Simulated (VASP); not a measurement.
# CmSe (Pm-3m) in VASP: notebook, part 2 of 2

VASP 6.6.1. Earlier steps stand in the parts before.

## (3) Single point, PBE+U, collinear spin

This run uses another cell than the first one, of 23.03 Å³/atom.

INCAR

```
SYSTEM = CmSe
PREC     = Accurate       ! precision mode
ENCUT    = 520            ! plane-wave cutoff, eV
EDIFF    = 1E-6           ! SCF threshold, eV
ISMEAR   = 0              ! smearing method
SIGMA    = 0.05           ! smearing width, eV
LREAL    = .False.        ! projectors in reciprocal space
LASPH    = .True.         ! aspherical terms in the spheres
NELM     = 150            ! most SCF steps
ALGO     = Normal         ! electronic algorithm
ISIF     = 2              ! what is computed and relaxed
LWAVE    = .False.        ! write WAVECAR
LCHARG   = .False.        ! write CHGCAR
ISPIN    = 2              ! spin polarisation
MAGMOM   = 7.99 -0.03     ! initial moments
LORBIT   = 11             ! projections on sites
LMAXMIX  = 6              ! l up to which the mixer works
LDAU     = .True.         ! DFT+U
LDAUTYPE = 2            
LDAUL    = 3 -1           ! shell
LDAUU    = 4 0            ! U, eV
LDAUJ    = 0 0          
LDAUPRINT= 1            
GGA      = PE             ! functional
NBANDS   = 23             ! bands
```

KPOINTS

```
Automatic mesh
0
Gamma
  6 6 6
  0 0 0
```

POSCAR

```
CmSe
1.0
    3.5844391274      0.0000000000      0.0000000000
    0.0000000000      3.5844391274      0.0000000000
    0.0000000000      0.0000000000      3.5844391274
Cm Se
1 1
Direct
    0.0000000000      0.0000000000      0.0000000000
    0.5000000000      0.5000000000      0.5000000000
```

Potentials or basis: VASP PAW PBE potentials, release 64 (Cm, Se).

The run is started by

```sh
$ cat potpaw_PBE.64/Cm/POTCAR potpaw_PBE.64/Se/POTCAR > POTCAR
$ mpirun -np 1 vasp_std > vasp.out
```

OUTCAR:

```text
SYSTEM = CmSe
   PREC = Accurate
   ENCUT = 520
   EDIFF = 1E-6
   ISMEAR = 0
   LREAL = .False.
   LASPH = .True.
   NELM = 150
   ISIF = 2
   ISPIN = 2
   LORBIT = 11
   GGA = PE

 ion  position               nearest neighbor table
   1  0.000  0.000  0.000-   2 3.10   2 3.10   2 3.10   2 3.10   2 3.10   2 3.10   2 3.10   2 3.10

   2  0.500  0.500  0.500-   1 3.10   1 3.10   1 3.10   1 3.10   1 3.10   1 3.10   1 3.10   1 3.10

  LATTYP: Found a simple cubic cell.
 ALAT       =     3.5844391274
[... 1297 lines left out ...]

 VOLUME and BASIS-vectors are now :
 -----------------------------------------------------------------------------
  energy-cutoff  :      520.00
  volume of cell :       46.05
      direct lattice vectors                 reciprocal lattice vectors
     3.584439127  0.000000000  0.000000000     0.278983675  0.000000000  0.000000000
     0.000000000  3.584439127  0.000000000     0.000000000  0.278983675  0.000000000
     0.000000000  0.000000000  3.584439127     0.000000000  0.000000000  0.278983675

 POSITION                                       TOTAL-FORCE (eV/Angst)
 -----------------------------------------------------------------------------------
      0.00000      0.00000      0.00000         0.000000      0.000000      0.000000
      1.79222      1.79222      1.79222         0.000000      0.000000      0.000000
 -----------------------------------------------------------------------------------
    total drift:                               -0.000000      0.000000     -0.000000

  FREE ENERGIE OF THE ION-ELECTRON SYSTEM (eV)
  ---------------------------------------------------
  free  energy   TOTEN  =       -23.6597005680 eV

  energy  without entropy=      -23.6596992663  energy(sigma->0) =      -23.65969992

 total charge

# of ion       s       p       d       f       tot
--------------------------------------------------
    1        2.156   6.222   0.875   6.972  16.226
    2        1.440   2.428   0.034   0.000   3.902
--------------------------------------------------
tot          3.596   8.650   0.909   6.972  20.128

 magnetization (x)

# of ion       s       p       d       f       tot
--------------------------------------------------
    1        0.056  -0.072   0.490   6.864   7.339
    2       -0.002  -0.080   0.017   0.000  -0.065
--------------------------------------------------
tot          0.055  -0.152   0.507   6.864   7.274
```

OSZICAR:

```text
N       E                     dE             d eps       ncg     rms          rms(c)
DAV:   1     0.174032108291E+03    0.17403E+03   -0.10323E+04  1912   0.132E+03
DAV:   2     0.498039025870E+01   -0.16905E+03   -0.15650E+03  1991   0.278E+02
DAV:   3    -0.214468004619E+02   -0.26427E+02   -0.25701E+02  2260   0.101E+02
DAV:   4    -0.228394254211E+02   -0.13926E+01   -0.13870E+01  2922   0.204E+01
DAV:   5    -0.228462955480E+02   -0.68701E-02   -0.68660E-02  2253   0.150E+00    0.269E+01
DAV:   6    -0.254235013994E+02   -0.25772E+01   -0.84194E+01  2124   0.721E+01    0.368E+01
DAV:   7    -0.242461942397E+02    0.11773E+01   -0.38097E+00  2475   0.176E+01    0.189E+01
DAV:   8    -0.234865205860E+02    0.75967E+00   -0.24518E+00  2423   0.191E+01    0.889E+00
DAV:   9    -0.236268948227E+02   -0.14037E+00   -0.69976E-01  2702   0.645E+00    0.441E+00
DAV:  10    -0.236623652619E+02   -0.35470E-01   -0.10931E-01  2661   0.304E+00    0.296E+00
DAV:  11    -0.236648720565E+02   -0.25068E-02   -0.14413E-02  2243   0.717E-01    0.165E+00
DAV:  12    -0.236577189793E+02    0.71531E-02   -0.30661E-02  2351   0.246E+00    0.963E-01
DAV:  13    -0.236594661845E+02   -0.17472E-02   -0.55995E-03  2421   0.590E-01    0.197E-01
DAV:  14    -0.236596677739E+02   -0.20159E-03   -0.57007E-04  2088   0.145E-01    0.885E-02
DAV:  15    -0.236596794826E+02   -0.11709E-04   -0.84039E-05  2594   0.102E-01    0.667E-02
DAV:  16    -0.236596997804E+02   -0.20298E-04   -0.28401E-05  2268   0.363E-02    0.269E-02
DAV:  17    -0.236597005680E+02   -0.78759E-06   -0.12941E-06  1887   0.948E-03
   1 F= -.23659701E+02 E0= -.23659700E+02  d E =-.130174E-05  mag=     7.8980
```

stdout:

```text
POSCAR found type information on POSCAR CmSe
 POSCAR found :  2 types and       2 ions
 scaLAPACK will be used
 LDA part: xc-table for (Slater+PW92), standard interpolation
 POSCAR, INCAR and KPOINTS ok, starting setup
 FFT: planning ... GRIDC
 FFT: planning ... GRID_SOFT
 FFT: planning ... GRID
 WAVECAR not read
 entering main loop
```

It took 49 s on 1 thread of Intel Xeon Platinum 8488C (Sapphire Rapids), shared host; peak memory 0.21 GiB.

Results:

| Quantity | Value |
| --- | --- |
| Free energy | -23.6597 eV |
| Pressure | 3.9 GPa |
| Net moment | 7.90 μB per cell |
| Site moments | Cm +7.34; Se -0.07 μB |
| Valence electrons inside the program's atomic spheres | Cm 16.23; Se 3.90 |

Eigenvalues of the final occupation matrices:
```
    site  spin  trace                         eigenvalues
site 1 f     1   6.93  0.99 0.99 0.99 0.99 0.99 0.99 1.00
site 1 f     2   0.06  0.00 0.00 0.00 0.01 0.01 0.01 0.03
```

Caveat: the magnetic or orbital state may not be the lowest; the cell stands under pressure; spin-orbit coupling is left out, which moves the levels of the heavy elements.

## (4) Single point, PBE+U, collinear spin

This run uses another cell than the first one, of 23.66 Å³/atom.

INCAR

```
  PREC = Accurate
  ENCUT = 520
  EDIFF = 1E-7
  ISMEAR = 0
  SIGMA = 0.05
  LREAL = F
  LASPH = T
  NELM = 150
  ALGO = Fast
  ISIF = 2
  LWAVE = F
  LCHARG = F
  ISPIN = 2
  MAGMOM = 7 0
  LORBIT = 11
  LMAXMIX = 6
  LDAU = T
  LDAUTYPE = 2
  LDAUL = 3 -1
  LDAUU = 4 0
  LDAUJ = 0 0
  LDAUPRINT = 1
  GGA = PE
  NBANDS = 23
```

KPOINTS

```
regular mesh
0
Gamma
  6 6 6
```

POSCAR

```
CmSe
1.0
    3.6170849420      0.0000000000      0.0000000000
    0.0000000000      3.6170849420      0.0000000000
    0.0000000000      0.0000000000      3.6170849420
Cm Se
1 1
Direct
    0.0000000000      0.0000000000      0.0000000000
    0.5000000000      0.5000000000      0.5000000000
```

Potentials or basis: VASP PAW PBE potentials, release 64 (Cm, Se).

The run is started by

```sh
$ cat potpaw_PBE.64/Cm/POTCAR potpaw_PBE.64/Se/POTCAR > POTCAR
$ mpirun -np 1 vasp_std > vasp.out
```

OUTCAR:

```text
PREC = Accurate
   ENCUT = 520
   EDIFF = 1E-7
   ISMEAR = 0
   LREAL = F
   LASPH = T
   NELM = 150
   ISIF = 2
   ISPIN = 2
   LORBIT = 11
   GGA = PE

 ion  position               nearest neighbor table
   1  0.000  0.000  0.000-   2 3.13   2 3.13   2 3.13   2 3.13   2 3.13   2 3.13   2 3.13   2 3.13

   2  0.500  0.500  0.500-   1 3.13   1 3.13   1 3.13   1 3.13   1 3.13   1 3.13   1 3.13   1 3.13

  LATTYP: Found a simple cubic cell.
 ALAT       =     3.6170849420

  Lattice vectors:

 A1 = (   3.6170849420,   0.0000000000,   0.0000000000)
 A2 = (   0.0000000000,   3.6170849420,   0.0000000000)
 A3 = (   0.0000000000,   0.0000000000,   3.6170849420)

Analysis of symmetry for initial positions (statically):
=====================================================================
 Subroutine PRICEL returns:
 Original cell was already a primitive cell.

 Routine SETGRP: Setting up the symmetry group for a
 simple cubic supercell.

 Subroutine GETGRP returns: Found 48 space group operations
 (whereof 48 operations were pure point group operations)
 out of a pool of 48 trial point group operations.

The static configuration has the point symmetry O_h .

Analysis of symmetry for dynamics (positions and initial velocities):
=====================================================================
 Subroutine PRICEL returns:
 Original cell was already a primitive cell.

 Routine SETGRP: Setting up the symmetry group for a
 simple cubic supercell.

 Subroutine GETGRP returns: Found 48 space group operations
 (whereof 48 operations were pure point group operations)
 out of a pool of 48 trial point group operations.

The dynamic configuration has the point symmetry O_h .

Analysis of structural, dynamic, and magnetic symmetry:
=====================================================================
 Subroutine PRICEL returns:
 Original cell was already a primitive cell.

 Routine SETGRP: Setting up the symmetry group for a
 simple cubic supercell.

 Subroutine GETGRP returns: Found 48 space group operations
 (whereof 48 operations were pure point group operations)
 out of a pool of 48 trial point group operations.

[... 167 lines left out ...]
  o =  0.0040  v =  0.0000  0.0000  0.0000  0.0000  0.0000  0.0000  0.0000 -0.0025 -0.0000  0.0033 -0.0000 -0.0015  1.0000 -0.0012      0.0000  0.0000  0.0000  0.0000  0.0000  0.0000  0.0000  0.0000  0.0000  0.0000  0.0000  0.0000  0.0000  0.0000
  o =  0.0053  v =  0.0000  0.0000  0.0000  0.0000  0.0000  0.0000  0.0000 -0.0022  0.0000 -0.0017 -0.0191  0.6123 -0.0000 -0.7904      0.0000  0.0000  0.0000  0.0000  0.0000  0.0000  0.0000  0.0000  0.0000  0.0000  0.0000  0.0000  0.0000  0.0000
  o =  0.0053  v =  0.0000  0.0000  0.0000  0.0000  0.0000  0.0000  0.0000  0.7906 -0.0000  0.6124 -0.0012  0.0017  0.0000 -0.0022      0.0000  0.0000  0.0000  0.0000  0.0000  0.0000  0.0000  0.0000  0.0000  0.0000  0.0000  0.0000  0.0000  0.0000
  o =  0.0053  v =  0.0000  0.0000  0.0000  0.0000  0.0000  0.0000  0.0000 -0.0009 -0.0000 -0.0007 -0.9998 -0.0117 -0.0000  0.0151      0.0000  0.0000  0.0000  0.0000  0.0000  0.0000  0.0000  0.0000  0.0000  0.0000  0.0000  0.0000  0.0000  0.0000
  o =  0.0240  v =  0.0000  0.0000  0.0000  0.0000  0.0000  0.0000  0.0000  0.0000 -1.0000 -0.0000  0.0000  0.0000 -0.0000  0.0000      0.0000  0.0000  0.0000  0.0000  0.0000  0.0000  0.0000  0.0000  0.0000  0.0000  0.0000  0.0000  0.0000  0.0000
  o =  0.9890  v =  0.0001  0.0000  0.0000  0.9995  0.0200 -0.0000 -0.0258  0.0000  0.0000  0.0000  0.0000  0.0000  0.0000  0.0000      0.0000  0.0000  0.0000  0.0000  0.0000  0.0000  0.0000  0.0000  0.0000  0.0000  0.0000  0.0000  0.0000  0.0000
  o =  0.9890  v =  0.7906  0.0000  0.6124 -0.0001  0.0003 -0.0000 -0.0003  0.0000  0.0000  0.0000  0.0000  0.0000  0.0000  0.0000      0.0000  0.0000  0.0000  0.0000  0.0000  0.0000  0.0000  0.0000  0.0000  0.0000  0.0000  0.0000  0.0000  0.0000
  o =  0.9890  v = -0.0003 -0.0000 -0.0003 -0.0327  0.6120 -0.0000 -0.7901  0.0000  0.0000  0.0000  0.0000  0.0000  0.0000  0.0000      0.0000  0.0000  0.0000  0.0000  0.0000  0.0000  0.0000  0.0000  0.0000  0.0000  0.0000  0.0000  0.0000  0.0000
  o =  0.9902  v = -0.0446  0.0000  0.0576 -0.0000 -0.0952 -0.9900 -0.0737  0.0000  0.0000  0.0000  0.0000  0.0000  0.0000  0.0000      0.0000  0.0000  0.0000  0.0000  0.0000  0.0000  0.0000  0.0000  0.0000  0.0000  0.0000  0.0000  0.0000  0.0000
  o =  0.9902  v =  0.6096 -0.0000 -0.7870 -0.0000 -0.0543 -0.0649 -0.0421  0.0000  0.0000  0.0000  0.0000  0.0000  0.0000  0.0000      0.0000  0.0000  0.0000  0.0000  0.0000  0.0000  0.0000  0.0000  0.0000  0.0000  0.0000  0.0000  0.0000  0.0000
  o =  0.9902  v =  0.0369 -0.0000 -0.0476 -0.0000  0.7829 -0.1249  0.6065  0.0000  0.0000  0.0000  0.0000  0.0000  0.0000  0.0000      0.0000  0.0000  0.0000  0.0000  0.0000  0.0000  0.0000  0.0000  0.0000  0.0000  0.0000  0.0000  0.0000  0.0000
  o =  0.9973  v =  0.0000  1.0000 -0.0000 -0.0000  0.0000  0.0000  0.0000  0.0000  0.0000  0.0000  0.0000  0.0000  0.0000  0.0000      0.0000  0.0000  0.0000  0.0000  0.0000  0.0000  0.0000  0.0000  0.0000  0.0000  0.0000  0.0000  0.0000  0.0000

 number of electron      24.0000003 magnetization       7.8981355

 Free energy of the ion-electron system (eV)
  ---------------------------------------------------
  ext. energy  EPLUGINS =         0.00000000
  ---------------------------------------------------
  free energy    TOTEN  =       -23.68204277 eV

  energy without entropy =      -23.68204160  energy(sigma->0) =      -23.68204219

 E-fermi :   9.6823     XC(G=0): -11.0362

 val. band max:        9.5455253576   @ k =   0.1667   0.1667   0.1667
 cond. band min:       9.8145844913   @ k =   0.5000   0.5000   0.1667
 fundamental gap:      0.2690591337
 Fermi energy:         9.6823496958

 spin component 1

 k-point     1 :       0.0000    0.0000    0.0000
  band No.  band energies     occupation
      1     -43.3196      1.00000
      2     -12.9305      1.00000
      3     -12.9305      1.00000
      4     -12.9305      1.00000
      5      -5.1346      1.00000
      6       3.8657      1.00000
[... 509 lines left out ...]
     22      15.7912      0.00000
     23      15.7919      0.00000
 Fermi energy:         9.6823496958

 spin component 2

 k-point     1 :       0.0000    0.0000    0.0000
  band No.  band energies     occupation
      1     -39.4083      1.00000
      2      -9.9389      1.00000
      3      -9.9389      1.00000
      4      -9.9389      1.00000
      5      -5.0559      1.00000
      6       7.3933      1.00000
[... 509 lines left out ...]
     22      18.1117      0.00000
     23      18.1119      0.00000

------------------------ aborting loop because EDIFF is reached ----------------------------------------

  FORCE on cell =-STRESS in cart. coord.  units (eV):
  Direction    XX          YY          ZZ          XY          YZ          ZX
  --------------------------------------------------------------------------------------
  -------------------------------------------------------------------------------------
  Total        0.4577814      0.4577814      0.4577814     -0.0000000     -0.0000000      0.0000000
  in kB       15.4986063     15.4986063     15.4986063     -0.0000000     -0.0000000      0.0000000
  external PRESSURE =      15.4986063 kB  Pullay stress =       0.0000000 kB

 VOLUME and BASIS-vectors are now :
 -----------------------------------------------------------------------------
  energy-cutoff  :      520.00
  volume of cell :       47.32
      direct lattice vectors                 reciprocal lattice vectors
     3.617084942  0.000000000  0.000000000     0.276465722  0.000000000  0.000000000
     0.000000000  3.617084942  0.000000000     0.000000000  0.276465722  0.000000000
     0.000000000  0.000000000  3.617084942     0.000000000  0.000000000  0.276465722

 POSITION                                       TOTAL-FORCE (eV/Angst)
 -----------------------------------------------------------------------------------
      0.00000      0.00000      0.00000         0.000000      0.000000      0.000000
      1.80854      1.80854      1.80854         0.000000      0.000000      0.000000
 -----------------------------------------------------------------------------------
    total drift:                               -0.000000      0.000000     -0.000000

  FREE ENERGIE OF THE ION-ELECTRON SYSTEM (eV)
  ---------------------------------------------------
  free  energy   TOTEN  =       -23.6820427698 eV

  energy  without entropy=      -23.6820416032  energy(sigma->0) =      -23.68204219

 total charge

# of ion       s       p       d       f       tot
--------------------------------------------------
    1        2.154   6.216   0.849   6.970  16.189
    2        1.440   2.414   0.032   0.000   3.886
--------------------------------------------------
tot          3.595   8.630   0.881   6.970  20.075

 magnetization (x)

# of ion       s       p       d       f       tot
--------------------------------------------------
    1        0.057  -0.076   0.482   6.869   7.331
    2       -0.001  -0.082   0.016   0.000  -0.068
--------------------------------------------------
tot          0.055  -0.158   0.498   6.869   7.264
```

OSZICAR:

```text
N       E                     dE             d eps       ncg     rms          rms(c)
DAV:   1     0.172837196035E+03    0.17284E+03   -0.10214E+04  1880   0.130E+03
DAV:   2     0.467347052784E+01   -0.16816E+03   -0.15574E+03  1985   0.271E+02
DAV:   3    -0.217696109127E+02   -0.26443E+02   -0.25842E+02  2267   0.100E+02
[... 16 lines left out ...]
RMM:  20    -0.236820408134E+02   -0.92962E-06   -0.15119E-05  2882   0.150E-02    0.821E-03
RMM:  21    -0.236820419221E+02   -0.11087E-05   -0.66865E-06  2744   0.996E-03    0.435E-03
RMM:  22    -0.236820425335E+02   -0.61134E-06   -0.38588E-06  2434   0.814E-03    0.483E-03
RMM:  23    -0.236820426414E+02   -0.10793E-06   -0.16745E-06  2042   0.479E-03    0.108E-03
RMM:  24    -0.236820426998E+02   -0.58407E-07   -0.11050E-06  1833   0.322E-03    0.731E-04
RMM:  25    -0.236820427698E+02   -0.70020E-07   -0.63196E-07  1726   0.254E-03
   1 F= -.23682043E+02 E0= -.23682042E+02  d E =-.116664E-05  mag=     7.8981
```

Wall time 94 s (1 thread of Intel Xeon Platinum 8375C at 2.90GHz (Ice Lake), shared host); peak memory 0.2 GiB.

What came out:

- Free energy: -23.6820 eV
- Pressure: 1.5 GPa
- Net moment: 7.90 μB per cell
- Site moments: Cm +7.33; Se -0.07 μB
- Valence electrons inside the program's atomic spheres: Cm 16.19; Se 3.89

Levels at points of the mesh, in eV from the Fermi level:
Spin up:
```csv
k point,band 13,band 14,band 15,band 16,band 17,band 18,band 19,band 20
"(0.00, 0.00, 0.00)",-2.28,-2.28,-1.91,-1.91,-1.91,-0.56,3.49,3.49
"(0.50, 0.00, 0.00)",-5.53,-3.17,-3.17,-1.29,3.78,4.13,4.38,4.76
"(0.50, 0.50, 0.00)",-4.29,-4.29,-2.48,-1.24,0.80,1.10,1.10,5.80
"(0.50, 0.50, 0.50)",-5.59,-5.59,-5.53,3.86,3.86,3.86,6.04,6.04
```
Spin down:
```tsv
k point	band 5	band 6	band 7	band 8	band 9	band 10	band 11	band 12
(0.00, 0.00, 0.00)	-14.74	-2.29	-2.29	-2.29	-0.54	-0.54	0.91	2.08
(0.50, 0.00, 0.00)	-13.43	-6.66	-2.89	-2.89	0.87	1.32	1.98	2.06
(0.50, 0.50, 0.00)	-13.74	-4.39	-4.39	-2.01	-0.75	1.93	2.05	2.05
(0.50, 0.50, 0.50)	-13.10	-5.72	-5.72	-5.72	2.15	2.15	2.15	2.29
```

Eigenvalues of the final occupation matrices:
```csv
site,spin,trace,eigenvalues
site 1 f,1,6.93,0.99 0.99 0.99 0.99 0.99 0.99 1.00
site 1 f,2,0.05,0.00 0.00 0.00 0.01 0.01 0.01 0.02
```

Caveat: the magnetic or orbital state may not be the lowest; spin-orbit coupling is left out, which moves the levels of the heavy elements.

## (5) Summary

```tsv
cell	gap on the mesh (eV)	pressure (GPa)	moment (μB)
a = 3.626 Å, 2 atoms	none	1.0	7.90
a = 3.584 Å, 2 atoms	none	3.9	7.90
a = 3.617 Å, 2 atoms	none	1.5	7.90
```

Alike in all rows: task single point; level PBE+U; potentials or basis VASP PAW PBE potentials, release 64 (Cm, Se); spin collinear; Cm f U = 4.0 eV; k mesh 6 × 6 × 6; cutoff (eV) 520; smearing gaussian 0.05 eV.

Caveats: the magnetic or orbital state may not be the lowest; spin-orbit coupling is left out, which moves the levels of the heavy elements; the cell stands under pressure (at least some runs).

Total energies depend on the potentials used, so only differences within one code and one set of settings carry meaning.

The gap in the log of VASP goes by the Fermi energy; the results here count the filled bands.